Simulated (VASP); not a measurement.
Input of a VASP 6.6.1 run:

The input POSCAR:

```
ZnO
1.0
    3.1842439176      0.0000000000      0.0000000000
   -1.5921219588      2.7576361245      0.0000000000
    0.0000000000      0.0000000000      5.1276088865
Zn O
2 2
Direct
    0.6666666667      0.3333333333      0.5003397240
    0.3333333333      0.6666666667      0.0003397240
    0.6666666667      0.3333333333      0.8799702760
    0.3333333333      0.6666666667      0.3799702760
```

File INCAR.step1:

```
SYSTEM = ZnO
PREC = Accurate
ENCUT = 1480
ISMEAR = 0
SIGMA = 0.02
LREAL = .FALSE.
LASPH = .TRUE.
NELM = 120
NBANDS = 26
GGA = PE
ALGO = Normal
EDIFF = 1E-5
LWAVE = .TRUE.
LCHARG = .FALSE.
GGA_COMPAT = .FALSE.
```

Contents of INCAR.step2:

```
SYSTEM = ZnO
PREC = Accurate
ENCUT = 1480
EDIFF = 1E-6
ISMEAR = 0
SIGMA = 0.02
LREAL = .FALSE.
LASPH = .TRUE.
NELM = 120
ALGO = Normal
ISIF = 2
LWAVE = .FALSE.
LCHARG = .FALSE.
METAGGA = R2SCAN
LMIXTAU = .TRUE.
NBANDS = 26
ISTART = 1
GGA_COMPAT = .FALSE.
```

KPOINTS

```
Automatic mesh
0
G
  12 12 6
  0 0 0
```

Potentials or basis: VASP PAW PBE potentials, release 64 (Zn, O_h).

The run is started by

```console
$ cat potpaw_PBE.64/Zn/POTCAR potpaw_PBE.64/O_h/POTCAR > POTCAR
$ cp INCAR.step1 INCAR
$ mpirun -np 1 vasp_std > vasp.out
$ cp INCAR.step2 INCAR
$ mpirun -np 1 vasp_std > vasp.out
```

Question: Predict the pressure.

Answer: 8.9 GPa.

Question: What does it give for the band gap on the k mesh?

Answer: 1.31 eV.

Caveat: the cell stands under pressure; the PAW data sets were made with another functional, which shifts forces and pressure a little.

The r2SCAN single point behind this (4 atoms in its input) took 15 min on one MPI rank of Intel Xeon 6975P-C (Granite Rapids). The host was shared with other jobs.
